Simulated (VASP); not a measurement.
Crystal: SrO.

```xyz
4
Lattice="4.2755 0.0000 0.0000 -2.1377 3.7027 0.0000 0.0000 0.0000 5.1556" Properties=species:S:1:pos:R:3 pbc="T T T"
Sr    0.0000    2.4684    4.8366
Sr    2.1377    1.2342    2.2588
O     0.0000    2.4684    2.2523
O     2.1377    1.2342    4.8301
```

| Item | Value |
| --- | --- |
| Program | VASP 6.6.1 |
| Task | relaxation of cell and atoms |
| Functional | LDA |
| Potentials or basis | VASP PAW LDA potentials, release 64 (Sr_sv, O) |
| Cutoff | 700 eV |
| k mesh | 4 × 4 × 3, shifted |
| Occupations | gaussian, width 0.01 eV |
| Spin | no spin polarisation |

At the start: pressure -4.1 GPa; volume 20.40 Å³/atom.

Question: Where does the relaxation end?

Answer: Over 7 steps the energy falls by 14.5 meV/atom and the volume is 19.33 Å³/atom (-5.3 %); space group P6_3/mmc (No. 194, to 0.1 Å) before and after.

The path:
| step | energy change (eV) | largest force (eV/Å) | pressure (GPa) | volume (Å³) |
| --- | --- | --- | --- | --- |
| 1 | 0.0000 | 0.0114 | -4.09 | 81.62 |
| 2 | -0.0476 | 0.0159 | 1.97 | 75.62 |
| 3 | -0.0579 | 0.0147 | -0.01 | 77.31 |
| 4 | -0.0579 | 0.0148 | 0.08 | 77.23 |
| 5 | -0.0579 | 0.0110 | -0.04 | 77.34 |
| 6 | -0.0579 | 0.0106 | -0.05 | 77.35 |
| 7 | -0.0580 | 0.0073 | -0.01 | 77.31 |

Final structure:
```
Sr O
1.0
     4.20058   -0.00003    0.00000
    -2.10032    3.63780    0.00000
     0.00000    0.00000    5.05909
Sr O
2 2
Cartesian
  0.0000 2.4252 4.7443
  2.1002 1.2126 2.2148
  0.0001 2.4251 2.2119
  2.1002 1.2126 4.7415
```

Time and hardware: the LDA cell relaxation behind this (4 atoms in its input) took 1.8 min of wall time on one MPI rank of Intel Xeon 6975P-C (Granite Rapids). The command was `mpirun -np 1 vasp_std > vasp.out`. The host was shared with other jobs, which can slow a run.
